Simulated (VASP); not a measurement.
# AlN (P6_3/mmc) in VASP: a series of runs

The runs below take AlN through single point, with PBEsol.

Everything below comes from runs of VASP 6.6.1. Logs are shortened: lines on timing, memory, paths and dates and some standing lists are left out, and cuts for length are marked.

## 1. The cell of the first run

Symmetry: P6_3/mmc, No. 194, hexagonal system. Conventional cell: a = 3.362 Å, b = 3.362 Å, c = 4.188 Å, α = 90.00°, β = 90.00°, γ = 120.00°. Al (site symmetry -6m2) has 5 N at 1.94 to 2.09 Å within 2.6 Å. Within 2.6 Å of N (site symmetry -6m2) lie 5 Al at 1.94 to 2.09 Å.

## 2. Single point, PBEsol

The input, INCAR:

```
PREC     = Accurate       # precision mode
ENCUT    = 600            # plane-wave cutoff, eV
EDIFF    = 1E-6           # SCF threshold, eV
ISMEAR   = -1             # smearing method
SIGMA    = 0.05           # smearing width, eV
LREAL    = False          # projectors in reciprocal space
LASPH    = True           # aspherical terms in the spheres
NELM     = 120            # most SCF steps
ALGO     = Normal         # electronic algorithm
ISIF     = 2              # what is computed and relaxed
LWAVE    = False          # write WAVECAR
LCHARG   = False          # write CHGCAR
GGA      = PS             # functional
NBANDS   = 16             # bands
GGA_COMPAT= False
```

The input, KPOINTS:

```
Automatic mesh
0
Gamma
  12 12 6
```

The input, POSCAR:

```
AlN
1.0
    3.3617977400      0.0000000000      0.0000000000
   -1.6808988700      2.9114016400      0.0000000000
    0.0000000000      0.0000000000      4.1875630000
Al N
2 2
Direct
    0.3333333333      0.6666666667      0.7500000000
    0.6666666667      0.3333333333      0.2500000000
    0.3333333333      0.6666666667      0.2500000000
    0.6666666667      0.3333333333      0.7500000000
```

Potentials or basis: VASP PAW PBE potentials, release 64 (Al, N).

Command:

```
$ cat potpaw_PBE.64/Al/POTCAR potpaw_PBE.64/N/POTCAR > POTCAR
$ mpirun -np 1 vasp_std > vasp.out
```

OUTCAR:

```text
PREC = Accurate
   ENCUT = 600
   EDIFF = 1E-6
   ISMEAR = -1
   LREAL = False
   LASPH = True
   NELM = 120
   ISIF = 2
   GGA = PS

 ion  position               nearest neighbor table
   1  0.333  0.667  0.750-   4 1.94   4 1.94   4 1.94   3 2.09   3 2.09   2 2.86   2 2.86   2 2.86
                             2 2.86   2 2.86   2 2.86
   2  0.667  0.333  0.250-   3 1.94   3 1.94   3 1.94   4 2.09   4 2.09   1 2.86   1 2.86   1 2.86
                             1 2.86   1 2.86   1 2.86
   3  0.333  0.667  0.250-   2 1.94   2 1.94   2 1.94   1 2.09   1 2.09
   4  0.667  0.333  0.750-   1 1.94   1 1.94   1 1.94   2 2.09   2 2.09

  LATTYP: Found a hexagonal cell.
 ALAT       =     3.3617977400
 C/A-ratio  =     1.2456320469

  Lattice vectors:

 A1 = (   3.3617977400,   0.0000000000,   0.0000000000)
 A2 = (  -1.6808988700,   2.9114016400,   0.0000000000)
 A3 = (   0.0000000000,   0.0000000000,   4.1875630000)

Analysis of symmetry for initial positions (statically):
=====================================================================
 Subroutine PRICEL returns:
 Original cell was already a primitive cell.

 Routine SETGRP: Setting up the symmetry group for a
 hexagonal supercell.

 Subroutine GETGRP returns: Found 24 space group operations
 (whereof 12 operations were pure point group operations)
 out of a pool of 24 trial point group operations.

The static configuration has the point symmetry D_3d.
 The point group associated with its full space group is D_6h.

Analysis of symmetry for dynamics (positions and initial velocities):
=====================================================================
 Subroutine PRICEL returns:
 Original cell was already a primitive cell.

 Routine SETGRP: Setting up the symmetry group for a
 hexagonal supercell.

 Subroutine GETGRP returns: Found 24 space group operations
 (whereof 12 operations were pure point group operations)
 out of a pool of 24 trial point group operations.

The dynamic configuration has the point symmetry D_3d.
 The point group associated with its full space group is D_6h.

 Subroutine INISYM returns: Found 24 space group operations
 (whereof 12 operations are pure point group operations),
 and found     1 'primitive' translations

----------------------------------------------------------------------------------------

                                     Primitive cell

  volume of cell :      40.9860

  direct lattice vectors                    reciprocal lattice vectors
     3.361797740  0.000000000  0.000000000     0.297459894  0.171738586  0.000000000
    -1.680898870  2.911401640  0.000000000     0.000000000  0.343477171  0.000000000
     0.000000000  0.000000000  4.187563000     0.000000000  0.000000000  0.238802377

  length of vectors
     3.361797740  3.361797216  4.187563000     0.343477118  0.343477171  0.238802377

  position of ions in fractional coordinates (direct lattice)
     0.333333333  0.666666667  0.750000000
     0.666666667  0.333333333  0.250000000
     0.333333333  0.666666667  0.250000000
     0.666666667  0.333333333  0.750000000

  ion indices of the primitive-cell ions
   primitive index   ion index
                 1           1
                 2           2
                 3           3
                 4           4

----------------------------------------------------------------------------------------

 KPOINTS: Automatic mesh

Automatic generation of k-mesh.
 Grid dimensions read from file:
 generate k-points for:   12   12    6

 Generating k-lattice:

  Cartesian coordinates                     Fractional coordinates (reciprocal lattice)
     0.024788325  0.014311549  0.000000000     0.083333333  0.000000000  0.000000000
     0.000000000  0.028623098  0.000000000     0.000000000  0.083333333  0.000000000
     0.000000000  0.000000000  0.039800396     0.000000000  0.000000000  0.166666667

  Length of vectors
     0.028623093  0.028623098  0.039800396

  Shift w.r.t. Gamma in fractional coordinates (k-lattice)
     0.000000000  0.000000000  0.000000000

 Subroutine IBZKPT returns following result:
 ===========================================

 Found     76 irreducible k-points:

 Following reciprocal coordinates:
            Coordinates               Weight
  0.000000  0.000000  0.000000      1.000000
  0.083333  0.000000  0.000000      6.000000
  0.166667  0.000000  0.000000      6.000000
  0.250000  0.000000  0.000000      6.000000
  0.333333  0.000000  0.000000      6.000000
  0.416667  0.000000  0.000000      6.000000
[... 16 lines left out ...]
  0.250000  0.000000  0.166667     12.000000
  0.333333  0.000000  0.166667     12.000000
 [... further k-points ...]
   k-points           NKPTS =     76   k-points in BZ     NKDIM =     76   number of bands    NBANDS=     16
   number of dos      NEDOS =    301   number of ions     NIONS =      4
   total plane-waves  NPLWV =  28224
   dimension x,y,z NGX =    28 NGY =   28 NGZ =   36
   dimension x,y,z NGXF=    56 NGYF=   56 NGZF=   72
   ions per type =               2   2
   NGX,Y,Z   is equivalent  to a cutoff of  13.85, 13.85, 14.29 a.u.
   NGXF,Y,Z  is equivalent  to a cutoff of  27.69, 27.69, 28.58 a.u.
 SYSTEM =  unknown system
   PREC   = accura    normal or accurate (medium, high low for compatibility)
   ISTART =      0    job   : 0-new  1-cont  2-samecut
   ICHARG =      2    charge: 1-file 2-atom 10-const
   ISPIN  =      1    spin polarized calculation?
   LNONCOLLINEAR =      F non collinear calculations
   LSORBIT =      F    spin-orbit coupling
   LASPH  =      T    aspherical Exc in radial PAW
   ENCUT  =  600.0 eV  44.10 Ry    6.64 a.u.   6.71  6.71  8.36*2*pi/ulx,y,z
   NELM   =    120;   NELMIN=  2; NELMDL= -5     # of ELM steps
   EDIFF  = 0.1E-05   stopping-criterion for ELM
   LREAL  =      F    real-space projection
   EDIFFG = 0.1E-04   stopping-criterion for IOM
   NSW    =      0    number of steps for IOM
   IBRION =     -1    ionic relax: 0-MD 1-quasi-New 2-CG
   NFREE  =      0    steps in history (QN), initial steepest desc. (CG)
   ISIF   =      2    stress and relaxation
   ISYM   =      2    0-nonsym 1-usesym 2-fastsym
   POTIM  = 0.5000    time-step for ionic-motion
   TEBEG  =    0.0;   TEEND  =   0.0 temperature during run
   PSTRESS=    0.0 pullay stress
   NELECT =      16.0000    total number of electrons
   NUPDOWN=      -1.0000    fix difference up-down
   EMIN   =  10.00;   EMAX   =-10.00  energy-range for DOS
   EFERMI =   0.00;   METHOD = LEGACY
   ISMEAR =    -1;   SIGMA  =   0.05  broadening in eV -4-tet -1-fermi 0-gaus
   EFERMI_NEDOS =   21; number of points for ismear=-14 and -15
   IALGO  =     38    algorithm
   IMIX   =      4    mixing-type and parameters
     AMIX     =   0.40;   BMIX     =  1.00
     AMIX_MAG =   1.60;   BMIX_MAG =  1.00
  volume/ion in A,a.u.               =      10.25        69.15
  Fermi-wavevector in a.u.,A,eV,Ry     =   1.196474  2.261007 19.477409  1.431549
  Thomas-Fermi vector in A             =   2.332413
   LORBIT       =      0    0 simple, 1 ext, 2 COOP (PROOUT), +10 PAW based schemes
   GGA     = PS    functional components
   LHFCALC =     F    Hartree Fock is set to
   AEXX    =    0.0000 exact exchange contribution
   IVDW    =     0    specifies the selected vdW correction
   LEPSILON=     F    determine dielectric tensor
   LRPA    =     F    only Hartree local field effects (RPA)
 non-spin polarized calculation
  energy-cutoff  :      600.00
  volume of cell :       40.99
 maximum number of plane-waves:      1386
 NGX is ok and might be reduce to    28

 number of electron      16.0000002 magnetization

 Free energy of the ion-electron system (eV)
  ---------------------------------------------------
  ext. energy  EPLUGINS =         0.00000000
  ---------------------------------------------------
  free energy    TOTEN  =       -30.88993961 eV

  energy without entropy =      -30.88993961  energy(sigma->0) =      -30.88993961

 E-fermi :   8.3662     XC(G=0): -11.2193

 val. band max:        7.4630966694   @ k =   0.0000   0.0000   0.0000
 cond. band min:      10.4755433081   @ k =   0.0000   0.0000   0.0000
 fundamental gap:      3.0124466386
 Fermi energy:         8.3662131227

 k-point     1 :       0.0000    0.0000    0.0000
  band No.  band energies     occupation
      1      -9.0173      2.00000
      2      -5.4143      2.00000
      3       0.8101      2.00000
      4       4.2803      2.00000
      5       4.2803      2.00000
      6       5.9935      2.00000
[... 8 lines left out ...]
     15      19.0670      0.00000
     16      19.1688      0.00000

 k-point     2 :       0.0833    0.0000    0.0000
  band No.  band energies     occupation
      1      -8.9408      2.00000
      2      -5.4150      2.00000
      3       0.8927      2.00000
      4       3.9944      2.00000
      5       4.1640      2.00000
      6       5.6886      2.00000
[... 8 lines left out ...]
     15      18.6258      0.00000
     16      18.8266      0.00000

 k-point     3 :       0.1667    0.0000    0.0000
  band No.  band energies     occupation
      1      -8.7170      2.00000
      2      -5.4310      2.00000
      3       1.1365      2.00000
      4       3.2920      2.00000
      5       3.8901      2.00000
      6       5.0489      2.00000
[... 8 lines left out ...]
     15      18.1406      0.00000
     16      19.1637      0.00000

 k-point     4 :       0.2500    0.0000    0.0000
  band No.  band energies     occupation
      1      -8.3638      2.00000
      2      -5.4998      2.00000
      3       1.5283      2.00000
      4       2.4751      2.00000
      5       3.5807      2.00000
      6       4.3899      2.00000
[... 8 lines left out ...]
     15      17.4733      0.00000
     16      19.7887      0.00000
[... 324 lines left out ...]
 k-point    22 :       0.1667    0.0000    0.1667
  band No.  band energies     occupation
      1      -8.5547      2.00000
      2      -5.7520      2.00000
      3       1.3434      2.00000
      4       3.6060      2.00000
      5       4.0128      2.00000
      6       4.6588      2.00000
[... 8 lines left out ...]
     15      18.6410      0.00000
     16      19.3370      0.00000

 k-point    23 :       0.2500    0.0000    0.1667
  band No.  band energies     occupation
      1      -8.2104      2.00000
      2      -5.7426      2.00000
      3       1.2856      2.00000
      4       3.0758      2.00000
      5       3.7148      2.00000
      6       3.9758      2.00000
[... 8 lines left out ...]
     15      18.3232      0.00000
     16      19.6412      0.00000

 k-point    24 :       0.3333    0.0000    0.1667
  band No.  band energies     occupation
      1      -7.7802      2.00000
      2      -5.8131      2.00000
      3       1.0494      2.00000
      4       2.7407      2.00000
      5       3.4596      2.00000
      6       3.5653      2.00000
[... 8 lines left out ...]
     15      18.8069      0.00000
     16      19.9126      0.00000

 [... further k-points ...]
[... 5 lines left out ...]
  --------------------------------------------------------------------------------------
  -------------------------------------------------------------------------------------
  Total       -2.6818979     -2.6818968     -2.0294891      0.0000000      0.0000000      0.0000000
  in kB     -104.8377675   -104.8377239    -79.3345301      0.0000000      0.0000000      0.0000000
  external PRESSURE =     -96.3366738 kB  Pullay stress =       0.0000000 kB

 VOLUME and BASIS-vectors are now :
 -----------------------------------------------------------------------------
  energy-cutoff  :      600.00
  volume of cell :       40.99
      direct lattice vectors                 reciprocal lattice vectors
     3.361797740  0.000000000  0.000000000     0.297459894  0.171738586  0.000000000
    -1.680898870  2.911401640  0.000000000     0.000000000  0.343477171  0.000000000
     0.000000000  0.000000000  4.187563000     0.000000000  0.000000000  0.238802377

 POSITION                                       TOTAL-FORCE (eV/Angst)
 -----------------------------------------------------------------------------------
     -0.00000      1.94093      3.14067        -0.000000     -0.000000      0.000000
      1.68090      0.97047      1.04689         0.000000     -0.000000      0.000000
     -0.00000      1.94093      1.04689         0.000000      0.000000     -0.000000
      1.68090      0.97047      3.14067         0.000000     -0.000000     -0.000000
 -----------------------------------------------------------------------------------
    total drift:                               -0.000000      0.000000      0.000000

  FREE ENERGIE OF THE ION-ELECTRON SYSTEM (eV)
  ---------------------------------------------------
  free  energy   TOTEN  =       -30.8899396135 eV

  energy  without entropy=      -30.8899396134  energy(sigma->0) =      -30.88993961
```

It took 34 s on 1 thread of Intel Xeon Platinum 8375C at 2.90GHz (Ice Lake), shared host; peak memory 0.19 GiB.

Results:

* Free energy: -30.8899 eV
* Pressure: -9.6 GPa
* Band gap on the k mesh: 3.01 eV

Stress tensor (GPa, compression positive):
```
-10.48   0.00   0.00
  0.00 -10.48   0.00
  0.00   0.00  -7.93
```

Levels at points of the mesh, in eV from the valence-band top:
```tsv
k point	band 6	band 7	band 8	band 9	band 10	band 11
(0.00, 0.00, 0.00)	-1.47	-1.47	0.00	3.01	4.10	7.96
(0.50, 0.00, 0.00)	-4.11	-2.79	-1.30	3.69	6.89	7.15
(0.00, 0.00, 0.50)	-2.37	-2.37	-2.37	5.43	5.43	8.14
(0.50, 0.00, 0.50)	-3.13	-1.62	-1.62	4.94	4.94	9.21
```

Caveat: the cell stands under tension; the PAW data sets were made with another functional, which shifts forces and pressure a little. A k mesh can miss the band edges.

## 3. Single point, PBEsol

This run uses another cell than the first one, of 10.55 Å³/atom.

The input, INCAR:

```
SYSTEM = AlN
ALGO = Normal ; EDIFF = 1E-6
ENCUT = 600 ; GGA = PS
GGA_COMPAT = .FALSE. ; ISIF = 2
ISMEAR = -1 ; LASPH = .TRUE.
LCHARG = .TRUE. ; LELF = .TRUE.
LREAL = .FALSE. ; LVHAR = .TRUE.
LWAVE = .FALSE. ; NBANDS = 16
NELM = 120 ; PREC = Accurate
SIGMA = 0.05
```

The input, KPOINTS:

```
k-points
0
G
  12 12 6
  0 0 0
```

POSCAR, as its differences from that of step 2:

```diff
@@ -2,4 +2,4 @@
 1.0
-    3.3617977400      0.0000000000      0.0000000000
-   -1.6808988700      2.9114016400      0.0000000000
+    3.4114794800      0.0000000000      0.0000000000
+   -1.7057397400      2.9544272800      0.0000000000
     0.0000000000      0.0000000000      4.1875630000
```

Potentials or basis: VASP PAW PBE potentials, release 64 (Al, N).

Command:

```
$ cat potpaw_PBE.64/Al/POTCAR potpaw_PBE.64/N/POTCAR > POTCAR
$ mpirun -np 1 vasp_std > vasp.out
```

Run time: 41 s. Hardware: 1 thread of Intel Xeon Platinum 8375C at 2.90GHz (Ice Lake), shared host; peak memory 0.19 GiB.

The run converged. Its results:

```yaml
Free_energy: -30.7886 eV
Pressure: -14.7 GPa
Band_gap_on_the_k_mesh: 2.85 eV
```

Stress tensor (GPa, compression positive):
```
-16.35   0.00   0.00
  0.00 -16.35   0.00
  0.00   0.00 -11.41
```

Levels at points of the mesh, in eV from the valence-band top:
| k point | band 4 | band 5 | band 6 | band 7 | band 8 | band 9 | band 10 | band 11 | band 12 | band 13 |
| --- | --- | --- | --- | --- | --- | --- | --- | --- | --- | --- |
| (0.00, 0.00, 0.00) | -3.08 | -3.08 | -1.32 | -1.32 | 0.00 | 2.85 | 3.89 | 7.80 | 7.80 | 10.81 |
| (0.50, 0.00, 0.00) | -4.42 | -4.25 | -3.89 | -2.67 | -1.14 | 3.64 | 6.75 | 7.25 | 8.79 | 9.07 |
| (0.00, 0.00, 0.50) | -3.56 | -2.24 | -2.24 | -2.24 | -2.24 | 5.32 | 5.32 | 7.97 | 7.97 | 7.97 |
| (0.50, 0.00, 0.50) | -6.88 | -2.98 | -2.98 | -1.49 | -1.49 | 4.93 | 4.93 | 9.25 | 9.25 | 10.76 |

Caveat: the cell stands under tension; the PAW data sets were made with another functional, which shifts forces and pressure a little. A k mesh can miss the band edges.
